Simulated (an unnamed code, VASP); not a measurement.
Two plane-wave programs on Fe2O3

INCAR

```
  ALGO = Normal
  EDIFF = 1E-7
  EDIFFG = -0.01
  ENCUT = 600
  GGA = RE
  GGA_COMPAT = F
  IBRION = 2
  ISIF = 3
  ISMEAR = -1
  ISPIN = 2
  KPAR = 4
  LASPH = T
  LCHARG = F
  LMAXMIX = 4
  LORBIT = 11
  LREAL = F
  LWAVE = F
  MAGMOM = 3 3 3 3 0 0 0 0 0 0
  NELM = 200
  NELMIN = 4
  NSW = 60
  PREC = Accurate
  SIGMA = 0.05
```

Contents of KPOINTS:

```
k-points
0
Gamma
  7 7 7
```

The input POSCAR:

```
Fe2O3
1.0
    2.5190000000      1.4543453281      4.5906666667
   -2.5190000000      1.4543453281      4.5906666667
    0.0000000000     -2.9086906562      4.5906666667
Fe O
4 6
Direct
    0.3553000000      0.3553000000      0.3553000000
    0.1447000000      0.1447000000      0.1447000000
    0.6447000000      0.6447000000      0.6447000000
    0.8553000000      0.8553000000      0.8553000000
    0.5559000000      0.2500000000      0.9441000000
    0.2500000000      0.9441000000      0.5559000000
    0.9441000000      0.5559000000      0.2500000000
    0.4441000000      0.7500000000      0.0559000000
    0.7500000000      0.0559000000      0.4441000000
    0.0559000000      0.4441000000      0.7500000000
```

File input.yaml:

```yaml
crystal:
  lattice:
    - [2.519, 1.4543453281, 4.5906666667]
    - [-2.519, 1.4543453281, 4.5906666667]
    - [0.0, -2.9086906562, 4.5906666667]
  atoms:
    - { symbol: Fe, position: [0.3553, 0.3553, 0.3553], spin: 3.0 }
    - { symbol: Fe, position: [0.1447, 0.1447, 0.1447], spin: 3.0 }
    - { symbol: Fe, position: [0.6447, 0.6447, 0.6447], spin: 3.0 }
    - { symbol: Fe, position: [0.8553, 0.8553, 0.8553], spin: 3.0 }
    - { symbol: O, position: [0.5559, 0.25, 0.9441] }
    - { symbol: O, position: [0.25, 0.9441, 0.5559] }
    - { symbol: O, position: [0.9441, 0.5559, 0.25] }
    - { symbol: O, position: [0.4441, 0.75, 0.0559] }
    - { symbol: O, position: [0.75, 0.0559, 0.4441] }
    - { symbol: O, position: [0.0559, 0.4441, 0.75] }
hamiltonian:
  xc: revpbe
  pseudopotentials: { kind: paw }
magnetization:
  spin_polarized: true
kpoints:
  mp_grid: { grid: [7, 7, 7] }
scf:
  occupations: { method: fermi_dirac, width: 0.05 }
output:
  forces: true
  stress: true
  write_density: true
  write_potential: true
  elf: true
  volumetric_format: npy
relax:
  f_tol: 0.01
  max_steps: 40
  cell: { stress_tol: 0.05 }
```

Alike in both runs: task relaxation of cell and atoms; functional revPBE; k mesh 7 × 7 × 7; occupations fermi-dirac, width 0.05 eV; collinear spin.

|  | VASP | unnamed code |
| --- | --- | --- |
| version | VASP 6.6.1 | unnamed code |
| potentials or method | VASP PAW PBE potentials, release 64 (Fe, O) | unnamed-code PAW |
| plane-wave cutoff (eV) | 600 | 420 |
| valence electrons in the cell | 68 | 100 |

```csv
,VASP,unnamed code,unnamed code less VASP
"gap on the k mesh at the Fermi level, each at its own relaxed structure (eV)",none,none,-
net moment per atom (μB),0.40,0.40,0.000
size of the moment on the site where the two differ most (μB),0.95,0.87,-0.080
relaxed volume (Å³/atom),8.96,8.92,-0.037
relaxed length of the cell vector where the two differ most in proportion (Å),5.258,5.253,-0.0051
```

VASP's potentials were made for PBE, not for revPBE. Site moments also hang on the region over which each program counts them. A gap of «none» marks a metal or a gap that the smearing closes. VASP's potentials hold 68 valence electrons a cell and the unnamed code's 100, so a difference there can come from the potentials and not from the codes.

Noted on the unnamed code's run: the plane-wave basis is chosen anew once the cell has moved, so the energies of steps on either side of that aren't comparable.

Cost of the runs:

|  | VASP | unnamed code |
| --- | --- | --- |
| wall time | not given | 279 s |
| run on | 4 cores (one MPI rank each) | 4 threads |
| processor | Intel Xeon 6975P-C (Granite Rapids) | Intel Xeon at 2.7 GHz |
| launch command | `mpirun -np 4 vasp_std > vasp.out` | `dft run input.yaml --threads 4 --pin off --max-ram 11264MiB --backend cpu --events-out ev --progress --plain --runs-dir out` |

Each run was timed once on a shared host, so it is rough. The unnamed code's time covers its whole relaxation, of 15 steps. The unnamed code was a development build. These times show the scale of the cost.
